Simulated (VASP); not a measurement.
# BeZn3Te4 (I-42m) in VASP: notebook, part 2 of 2

VASP 6.6.1.

**3. Single point, PBE**

This run uses another cell than the first one, of 27.63 Å³/atom.

File INCAR:

```
SYSTEM = BeZn3Te4
  PREC = Accurate
  ENCUT = 520
  EDIFF = 1E-6
  ISMEAR = 0
  SIGMA = 0.1
  LREAL = .FALSE.
  LASPH = .TRUE.
  NELM = 60
  ALGO = Normal
  ISIF = 2
  LWAVE = .FALSE.
  LCHARG = .FALSE.
  GGA = PE
  NBANDS = 41
```

File KPOINTS:

```
Automatic mesh
0
G
  4 4 4
  0 0 0
```

File POSCAR:

```
BeZn3Te4
1.0
    6.0508089716      0.0000000000      0.0000000000
    0.0000000000      6.0508089716      0.0000000000
   -3.0254044858     -3.0254044858      6.0382646226
Be Zn Te
1 3 4
Direct
    0.0000000000      0.0000000000      0.0000000000
    0.7500000000      0.2500000000      0.5000000000
    0.2500000000      0.7500000000      0.5000000000
    0.5000000000      0.5000000000      1.0000000000
    0.6456360808      0.6456360808      0.7617669027
    0.1161308219      0.1161308219      0.7617669027
    0.3543639192      0.8838691781      0.2382330973
    0.8838691781      0.3543639192      0.2382330973
```

Potentials or basis: VASP PAW PBE potentials, release 64 (Be, Zn, Te).

Launch:

```
> cat potpaw_PBE.64/Be/POTCAR potpaw_PBE.64/Zn/POTCAR potpaw_PBE.64/Te/POTCAR > POTCAR
> mpirun -np 1 vasp_std > vasp.out
```

OUTCAR:

```text
SYSTEM = BeZn3Te4
   PREC = Accurate
   ENCUT = 520
   EDIFF = 1E-6
   ISMEAR = 0
   LREAL = .FALSE.
   LASPH = .TRUE.
   NELM = 60
   ISIF = 2
   GGA = PE

 ion  position               nearest neighbor table
   1  0.000  0.000  0.000-   5 2.47   6 2.47   7 2.47   8 2.47
   2  0.750  0.250  0.500-   6 2.66   7 2.66   5 2.66   8 2.66
   3  0.250  0.750  0.500-   6 2.66   8 2.66   7 2.66   5 2.66
   4  0.500  0.500  0.000-   5 2.68   6 2.68   7 2.68   8 2.68
   5  0.646  0.646  0.762-   1 2.47   2 2.66   3 2.66   4 2.68
   6  0.116  0.116  0.762-   1 2.47   2 2.66   3 2.66   4 2.68
   7  0.354  0.884  0.238-   1 2.47   2 2.66   3 2.66   4 2.68
   8  0.884  0.354  0.238-   1 2.47   3 2.66   2 2.66   4 2.68

  LATTYP: Found a body centered tetragonal cell.
 ALAT       =     6.0508089716
 C/A-ratio  =     1.9958536622

  Lattice vectors:

 A1 = (   3.0254044858,  -3.0254044858,  -6.0382646226)
 A2 = (  -3.0254044858,   3.0254044858,  -6.0382646226)
 A3 = (   3.0254044858,   3.0254044858,   6.0382646226)

Analysis of symmetry for initial positions (statically):
=====================================================================
 Subroutine PRICEL returns:
[... 182 lines left out ...]
      2      -7.1413      2.00000
      3      -7.1254      2.00000
      4      -7.1254      2.00000
      5      -3.4644      2.00000
      6      -3.4454      2.00000
[... 561 lines left out ...]
     40       9.5943      0.00000
     41       9.5943      0.00000

------------------------ aborting loop because EDIFF is reached ----------------------------------------

  FORCE on cell =-STRESS in cart. coord.  units (eV):
  Direction    XX          YY          ZZ          XY          YZ          ZX
  --------------------------------------------------------------------------------------
  -------------------------------------------------------------------------------------
  Total        0.1063743      0.1063743      0.0929895      0.0000000     -0.0000000      0.0000000
  in kB        0.7709178      0.7709178      0.6739157      0.0000000     -0.0000000      0.0000000
  external PRESSURE =       0.7385838 kB  Pullay stress =       0.0000000 kB

 VOLUME and BASIS-vectors are now :
 -----------------------------------------------------------------------------
  energy-cutoff  :      520.00
  volume of cell :      221.07
      direct lattice vectors                 reciprocal lattice vectors
     6.050808972  0.000000000  0.000000000     0.165267158  0.000000000  0.082805248
     0.000000000  6.050808972  0.000000000     0.000000000  0.165267158  0.082805248
    -3.025404486 -3.025404486  6.038264623     0.000000000  0.000000000  0.165610496

 POSITION                                       TOTAL-FORCE (eV/Angst)
 -----------------------------------------------------------------------------------
      0.00000      0.00000      0.00000         0.000000      0.000000      0.000000
      3.02540      0.00000      3.01913         0.000000     -0.000000      0.000000
      0.00000      3.02540      3.01913         0.000000      0.000000      0.000000
      3.02540      3.02540      0.00000         0.000000      0.000000      0.000000
      1.60197      1.60197      4.59975         0.000168      0.000168     -0.000509
     -1.60197     -1.60197      4.59975        -0.000168     -0.000168     -0.000509
      1.42344      4.62737      1.43851        -0.000168      0.000168      0.000509
      4.62737      1.42344      1.43851         0.000168     -0.000168      0.000509
 -----------------------------------------------------------------------------------
    total drift:                               -0.000003     -0.000003     -0.000021

  FREE ENERGIE OF THE ION-ELECTRON SYSTEM (eV)
  ---------------------------------------------------
  free  energy   TOTEN  =       -23.1186046345 eV

  energy  without entropy=      -23.1186046345  energy(sigma->0) =      -23.11860463
```

OSZICAR:

```text
N       E                     dE             d eps       ncg     rms          rms(c)
DAV:   1     0.396982694367E+03    0.39698E+03   -0.26240E+04  1066   0.151E+03
DAV:   2     0.179332288242E+02   -0.37905E+03   -0.36122E+03  1098   0.335E+02
DAV:   3    -0.224808257217E+02   -0.40414E+02   -0.39721E+02  1244   0.111E+02
DAV:   4    -0.238751416432E+02   -0.13943E+01   -0.13896E+01  1239   0.194E+01
DAV:   5    -0.239112547505E+02   -0.36113E-01   -0.36108E-01  1378   0.290E+00    0.864E+00
DAV:   6    -0.231410779215E+02    0.77018E+00   -0.22048E+00  1354   0.268E+01    0.629E+00
DAV:   7    -0.231145039233E+02    0.26574E-01   -0.90462E-01  1275   0.513E+00    0.274E+00
DAV:   8    -0.231167772192E+02   -0.22733E-02   -0.29947E-02  1216   0.159E+00    0.838E-01
DAV:   9    -0.231182237046E+02   -0.14465E-02   -0.77163E-03  1395   0.165E+00    0.233E-01
DAV:  10    -0.231183303455E+02   -0.10664E-03   -0.17643E-03  1270   0.101E+00    0.885E-02
DAV:  11    -0.231185495027E+02   -0.21916E-03   -0.73108E-04  1202   0.167E-01    0.321E-02
DAV:  12    -0.231185944158E+02   -0.44913E-04   -0.11587E-04  1161   0.195E-01    0.165E-02
DAV:  13    -0.231186038456E+02   -0.94299E-05   -0.47392E-05  1299   0.971E-02    0.936E-03
DAV:  14    -0.231186046345E+02   -0.78882E-06   -0.74701E-06  1216   0.272E-02
   1 F= -.23118605E+02 E0= -.23118605E+02  d E =-.224465E-12
```

stdout:

```text
POSCAR found type information on POSCAR BeZnTe
 POSCAR found :  3 types and       8 ions
 scaLAPACK will be used
 LDA part: xc-table for (Slater+PW92), standard interpolation
 POSCAR, INCAR and KPOINTS ok, starting setup
 FFT: planning ... GRIDC
 FFT: planning ... GRID_SOFT
 FFT: planning ... GRID
 WAVECAR not read
 entering main loop
```

Run time: 1.8 min. Hardware: 1 thread of AMD EPYC 7R13 (Zen 3), shared host; peak memory 0.37 GiB.

What came out:

* Free energy: -23.1186 eV
* Pressure: 0.1 GPa
* Band gap on the k mesh: 1.61 eV

Caveat: spin-orbit coupling is left out, which moves the levels of the heavy elements. A k mesh can miss the band edges.
